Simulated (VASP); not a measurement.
Si127Se (a cell with a defect): single point with r2SCAN

The system is Si127Se (a cell with a defect).

```xyz
128
Lattice="0.0000 10.8656 10.8656 10.8656 0.0000 10.8656 10.8656 10.8656 0.0000" Properties=species:S:1:pos:R:3 pbc="T T T"
Si   10.8654   21.7296   10.8644
Si    0.0060    5.4303    5.4322
Si    5.4330    0.0034    5.4317
Si    5.4326    5.4311    0.0046
Si    5.4272    5.4244    5.4264
Si    5.4360    5.4341   10.8541
Si    5.4355   10.8531    5.4351
Si    5.4168   10.8607   10.8638
Si   10.8548    5.4345    5.4349
Si   10.8642    5.4139   10.8635
Si   10.8636   10.8608    5.4159
Si   10.8674   10.8640   16.3157
Si   10.8670   16.3133   10.8662
Si   16.3161   10.8645   10.8657
Si   16.3017   16.2985   16.3014
Si    1.3569    1.3565    1.3563
Si    1.3548    6.7928    6.7938
Si    6.7938    1.3535    6.7939
Si    6.7941    6.7926    1.3547
Si    6.7846    6.7836    6.7842
Si    6.7899    6.7894   12.2404
Si    6.7900   12.2402    6.7894
Si    6.7695   12.2217   12.2207
Si   12.2405    6.7896    6.7898
Si   12.2212    6.7693   12.2215
Si   12.2215   12.2207    6.7687
Si   12.3287   12.3273   12.3283
Si   12.2274   12.2270   17.6656
Si   12.2276   17.6653   12.2263
Si   17.6664   12.2261   12.2267
Si   17.6586   17.6585   17.6582
Si    2.7134   13.5769   10.8652
Si    2.7189    2.7167    5.4222
Si    2.7188    8.1381    5.4333
Si    2.7132    8.1497   10.8603
Si    8.1403    2.7167    5.4338
Si    8.1506    2.7119   10.8606
Si    8.1513   19.0150   10.8670
Si    8.1343    8.1337    5.4173
Si    8.1264    8.1248   10.8197
Si    8.1522    8.1505   16.3024
Si    8.1546   13.5785    5.4263
Si    8.1317   13.5968   10.8934
Si   13.5802   19.0183   16.2925
Si   13.5972    8.1305   10.8939
Si   13.6084   13.6068   10.8348
Si   13.5824   13.5820   16.3087
Si    4.0721    4.0711    1.3538
Si    4.0723    4.0700    6.7871
Si    4.0682    9.5071    6.7905
Si    4.0676    9.5041   12.2250
Si    9.5092    4.0667    6.7904
Si    9.5065    4.0655   12.2245
Si    9.5106    9.5085    1.3562
Si    9.5019    9.5002    6.7581
Si    9.4151    9.4144   12.3023
Si    9.5079    9.5051   17.6644
Si    9.4965   14.9447    6.7881
Si    9.5118   14.9600   12.2208
Si   14.9463    9.4952    6.7880
Si   14.9626    9.5093   12.2200
Si   14.9557   14.9532   12.2438
Si   14.9462   14.9441   17.6603
Si    2.7126   10.8647   13.5769
Si    2.7189    5.4233    2.7177
Si    2.7191    5.4323    8.1386
Si    2.7139   10.8612    8.1496
Si    8.1511   10.8649   19.0153
Si    8.1403    5.4319    2.7178
Si    8.1359    5.4178    8.1341
Si    8.1540    5.4257   13.5782
Si    8.1515   10.8609    2.7124
Si    8.1263   10.8197    8.1249
Si    8.1318   10.8952   13.5965
Si   19.0179   16.3035   19.0164
Si   13.5796   16.2915   19.0184
Si   13.5983   10.8949    8.1306
Si   13.6085   10.8331   13.6068
Si   13.5837   16.3095   13.5816
Si    4.0722    1.3520    4.0712
Si    4.0729    6.7862    4.0722
Si    4.0682    6.7892    9.5083
Si    4.0685   12.2225    9.5071
Si    9.5095    1.3547    9.5090
Si    9.5086    6.7896    4.0674
Si    9.5033    6.7567    9.5028
Si    9.4963    6.7856   14.9459
Si    9.5073   12.2231    4.0679
Si    9.4162   12.3009    9.4151
Si    9.5120   12.2190   14.9631
Si    9.5078   17.6631    9.5081
Si   14.9458    6.7866    9.4958
Si   14.9629   12.2200    9.5114
Si   14.9545   12.2423   14.9544
Si   14.9469   17.6583   14.9473
Si   10.8660   13.5769    2.7128
Si   10.8669   19.0148    8.1514
Si    5.4233    2.7176    2.7185
Si    5.4339    2.7174    8.1399
Si    5.4338    8.1385    2.7182
Si    5.4186    8.1336    8.1350
Si   16.2925   19.0179   13.5805
Si    5.4269   13.5779    8.1543
Si   10.8616    2.7122    8.1507
Si   10.8621    8.1492    2.7131
Si   10.8203    8.1250    8.1264
Si   10.8943    8.1304   13.5982
Si   10.8952   13.5965    8.1315
Si   10.8349   13.6060   13.6083
Si   16.3033   19.0164   19.0177
Si   16.3103   13.5809   13.5828
Si    1.3553    4.0709    4.0709
Si    1.3570    9.5096    9.5087
Si    6.7888    4.0704    4.0719
Si    6.7917    4.0675    9.5076
Si    6.7911    9.5081    4.0669
Si    6.7594    9.5013    9.5015
Si    6.7892    9.4955   14.9447
Si    6.7885   14.9456    9.4947
Si   12.2259    4.0663    9.5058
Si   12.2258    9.5050    4.0669
Si   12.3028    9.4156    9.4146
Si   12.2220    9.5098   14.9617
Si   12.2222   14.9611    9.5106
Si   12.2444   14.9546   14.9534
Si   17.6657    9.5058    9.5070
Si   17.6612   14.9450   14.9454
Se   10.8804   10.8780   10.8796
```

- Program: VASP 6.6.1
- Task: single point
- Functional: r2SCAN
- Potentials or basis: VASP PAW PBE potentials, release 64 (Si, Se)
- Cutoff: 440 eV
- k mesh: 1 × 1 × 1, shifted
- Occupations: fermi-dirac, width 0.05 eV
- Spin: no spin polarisation
- Dipole correction: no
- Charge: 2
- Further INCAR settings: LREAL = Auto; ALGO = Normal; EDIFF = 1e-06; NBANDS = 327; ISYM = -1; NELECT = 512.0

```yaml
Largest_force: 0.036 eV/Å
```

Forces on the atoms (eV/Å):
```
Si   0.001  0.002  0.003
Si  -0.005  0.005  0.002
Si   0.003 -0.007  0.004
Si   0.003  0.004 -0.005
Si   0.005  0.007  0.003
Si   0.003  0.003  0.023
Si   0.004  0.024  0.003
Si   0.003  0.005  0.001
Si   0.022  0.003  0.002
Si   0.001  0.004  0.000
Si   0.003  0.003  0.002
Si   0.000  0.004 -0.001
Si   0.000  0.000  0.001
Si  -0.001  0.002  0.002
Si   0.003  0.006  0.001
Si   0.000 -0.004 -0.001
Si   0.004 -0.007 -0.007
Si  -0.006  0.003 -0.008
Si  -0.006 -0.008  0.003
Si  -0.001 -0.002 -0.001
Si  -0.010 -0.013 -0.030
Si  -0.011 -0.032 -0.012
Si   0.009 -0.003  0.001
Si  -0.028 -0.014 -0.012
Si   0.002  0.007  0.000
Si   0.001  0.000  0.008
Si  -0.005 -0.007 -0.005
Si  -0.004 -0.008 -0.006
Si  -0.004 -0.007 -0.003
Si  -0.006 -0.004 -0.004
Si  -0.001 -0.005 -0.001
Si   0.002  0.003  0.003
Si  -0.001  0.000  0.006
Si  -0.002  0.011  0.007
Si   0.003  0.001  0.007
Si   0.010 -0.001  0.005
Si   0.003  0.001  0.005
Si   0.000  0.002 -0.001
Si   0.009  0.006 -0.001
Si   0.006  0.007  0.032
Si  -0.001  0.001  0.004
Si  -0.005  0.006  0.007
Si   0.005 -0.002 -0.012
Si   0.006 -0.004  0.005
Si  -0.001  0.005 -0.013
Si  -0.003 -0.004  0.028
Si   0.009  0.006 -0.001
Si   0.001 -0.002  0.000
Si   0.001  0.001 -0.001
Si   0.005 -0.006 -0.004
Si   0.002  0.002 -0.007
Si  -0.008  0.006 -0.005
Si   0.000  0.003 -0.006
Si  -0.003 -0.003 -0.001
Si  -0.004 -0.003  0.015
Si  -0.004 -0.006  0.013
Si   0.000  0.003 -0.006
Si   0.014  0.000 -0.009
Si  -0.010 -0.011  0.008
Si   0.000  0.015 -0.009
Si  -0.013 -0.007  0.010
Si  -0.007 -0.005 -0.025
Si  -0.008 -0.007 -0.004
Si   0.003  0.000  0.004
Si  -0.001  0.002 -0.001
Si  -0.002  0.005  0.013
Si   0.001  0.005  0.002
Si   0.001  0.001  0.003
Si   0.009  0.006 -0.002
Si   0.005 -0.003  0.007
Si  -0.004  0.006  0.010
Si   0.001  0.003  0.003
Si   0.008  0.029  0.009
Si   0.005 -0.017  0.000
Si  -0.001  0.001  0.002
Si   0.008  0.005 -0.003
Si  -0.003 -0.017  0.008
Si  -0.004  0.030 -0.002
Si   0.006 -0.004  0.010
Si   0.000  0.003  0.000
Si   0.000 -0.001 -0.001
Si   0.005 -0.003 -0.008
Si   0.000 -0.002 -0.003
Si  -0.002  0.000 -0.004
Si  -0.006 -0.004  0.005
Si  -0.005  0.016 -0.006
Si   0.016 -0.006 -0.002
Si  -0.003 -0.004 -0.001
Si  -0.009  0.012 -0.006
Si  -0.010  0.010 -0.015
Si   0.002 -0.006 -0.002
Si  -0.001 -0.007  0.014
Si  -0.014  0.007 -0.009
Si  -0.005 -0.024 -0.007
Si  -0.009 -0.001 -0.012
Si   0.002  0.003  0.002
Si   0.000  0.003 -0.001
Si   0.005 -0.001 -0.002
Si   0.007 -0.003  0.008
Si   0.007  0.010 -0.003
Si  -0.002  0.006  0.004
Si   0.006 -0.004  0.004
Si   0.006  0.008 -0.006
Si   0.007  0.001  0.001
Si   0.005  0.002  0.002
Si   0.031  0.007  0.005
Si  -0.013  0.006 -0.004
Si  -0.012 -0.002  0.004
Si   0.031 -0.002 -0.005
Si   0.005  0.000 -0.002
Si  -0.004  0.010  0.006
Si  -0.001 -0.001  0.001
Si  -0.002 -0.006 -0.003
Si  -0.003 -0.002 -0.001
Si  -0.006  0.003 -0.006
Si  -0.005 -0.008  0.005
Si   0.014 -0.006 -0.003
Si  -0.010  0.014  0.002
Si  -0.007 -0.003  0.017
Si  -0.009  0.001  0.000
Si  -0.007 -0.001  0.002
Si   0.013 -0.010 -0.007
Si   0.007 -0.010 -0.013
Si   0.006 -0.014 -0.009
Si  -0.026 -0.008 -0.005
Si  -0.008  0.000  0.001
Si  -0.004 -0.009 -0.007
Se  -0.011 -0.004 -0.008
```

Levels at points of the mesh, in eV from the Fermi level:
```tsv
k point	band 252	band 253	band 254	band 255	band 256	band 257	band 258	band 259	band 260	band 261
(0.25, 0.25, 0.25)	-0.74	-0.74	-0.68	-0.27	-0.27	0.24	0.77	0.77	0.86	1.06
```

Run time: 13 min on 4 MPI ranks on Intel(R) Xeon(R) 6975P-C (Granite Rapids), with other jobs on the host, peak memory 0.95 GiB a rank.

Caveat: the cell carries a net charge on a neutralising background, which shifts energy and pressure; the cell is charged against a uniform background, so pressure and absolute levels hang on convention; the PAW data sets were made with another functional, which shifts forces and pressure a little.
